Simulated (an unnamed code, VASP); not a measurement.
Two plane-wave programs on Hf2S

The input INCAR:

```
  ALGO = Normal
  EDIFF = 1E-6
  ENCUT = 520
  GGA = PS
  ISIF = 2
  ISMEAR = -5
  LASPH = T
  LCHARG = F
  LREAL = F
  LWAVE = F
  NBANDS = 35
  NELM = 60
  PREC = Accurate
  SIGMA = 0.1
```

File KPOINTS:

```
k-points
0
Gamma
  12 12 4
```

File POSCAR:

```
Hf2S
1.0
    3.3742737662      0.0000000000      0.0000000000
   -1.6871368831      2.9222068008      0.0000000000
    0.0000000000      0.0000000000     11.7174070300
Hf S
4 2
Direct
    0.6666666667      0.3333333333      0.8998116400
    0.3333333333      0.6666666667      0.3998116400
    0.6666666667      0.3333333333      0.6001883600
    0.3333333333      0.6666666667      0.1001883600
    0.0000000000      0.0000000000      0.7500000000
    0.0000000000      0.0000000000      0.2500000000
```

Input for the unnamed code:

```yaml
crystal:
  lattice:
    - [3.3742737662, 0.0, 0.0]
    - [-1.6871368831, 2.9222068008, 0.0]
    - [0.0, 0.0, 11.71740703]
  atoms:
    - { symbol: Hf, position: [0.6666666667, 0.3333333333, 0.89981164] }
    - { symbol: Hf, position: [0.3333333333, 0.6666666667, 0.39981164] }
    - { symbol: Hf, position: [0.6666666667, 0.3333333333, 0.60018836] }
    - { symbol: Hf, position: [0.3333333333, 0.6666666667, 0.10018836] }
    - { symbol: S, position: [0.0, 0.0, 0.75] }
    - { symbol: S, position: [0.0, 0.0, 0.25] }
basis:
  ecutwfc: 420
kpoints:
  mp_grid: { grid: [12, 12, 4] }
hamiltonian:
  xc: pbesol
scf:
  occupations: { method: tetrahedron }
output:
  forces: true
  stress: true
  eigenvalues: true
```

Alike in both runs: task single point; functional PBEsol; k mesh 12 × 12 × 4; occupations tetrahedron; no spin polarisation.

|  | VASP | unnamed code |
| --- | --- | --- |
| version | VASP 6.6.1 | unnamed code |
| potentials or method | VASP PAW PBE potentials, release 64 (Hf_pv, S) | scalar-relativistic, plane waves, PAW |
| plane-wave cutoff (eV) | 520 | 420 |
| valence electrons in the cell | 52 | 116 |

|  | VASP | unnamed code | unnamed code less VASP |
| --- | --- | --- | --- |
| gap on the k mesh at the Fermi level (eV) | none | none | - |
| pressure (GPa) | -3.3 | -2.9 | +0.45 |
| traceless stress, the component that is largest in VASP (GPa) | 0.05 | 0.06 | +0.016 |
| rms of the force components (eV/Å) | 0.083 | 0.079 | -0.0038 |

VASP's potentials were made for PBE, not for PBEsol. Atom by atom the forces differ by 0.004 eV/Å (rms over components). A gap of «none» marks a metal or a gap that the smearing closes. VASP's potentials hold 52 valence electrons a cell and the unnamed code's 116, so a difference there can come from the potentials and not from the codes. The unnamed code's warnings: band table not solved further, tetrahedron derivatives may miss energy slope.

Spin-orbit coupling is off throughout.

How long it took:

- unnamed code: 5.9 s of wall time on 1 thread of an AMD EPYC 9R45 (Zen 5), started by `dft run input.yaml --threads 1 --pin off --max-ram 2560MiB --backend cpu --events-out ev --progress --plain --runs-dir out`.

Each time is that of a single run on a host shared with other jobs, which can slow it. A run may also have computed things that aren't shown. The unnamed code was a development build. These times show the scale of the cost.
